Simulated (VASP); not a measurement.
## BaTe: vibrations by perturbation theory with PBEsol

Crystal: BaTe.

```
Ba Te
1.0
     0.00000    3.47140    3.47140
     3.47140    0.00000    3.47140
     3.47140    3.47140    0.00000
Ba Te
1 1
Direct
  0.00000 0.00000 0.00000
  0.50000 0.50000 0.50000
```

* Program: VASP 6.6.1
* Task: vibrations by perturbation theory
* Functional: PBEsol
* Potentials or basis: VASP PAW PBE potentials, release 64 (Ba_sv, Te)
* Cutoff: 500 eV
* k mesh: 8 × 8 × 8
* Occupations: gaussian, width 0.05 eV
* Spin: no spin polarisation
* Dipole correction: no
* Further INCAR settings: ALGO = Normal; EDIFF = 1e-08; IBRION = 8; NSW = 1

```json
{"Highest phonon frequency at Γ, LO-TO splitting left out": "98 cm⁻¹"}
```

Phonon frequencies in cm⁻¹ (negative: imaginary):
```csv
q point,frequencies
"(0.000, 0.000, 0.000)",0 0 0 98 98 98
```

Wall time 3.6 min on 1 thread of AMD EPYC 7R13 Processor (Zen 3), on a shared host, peak memory 0.31 GiB.
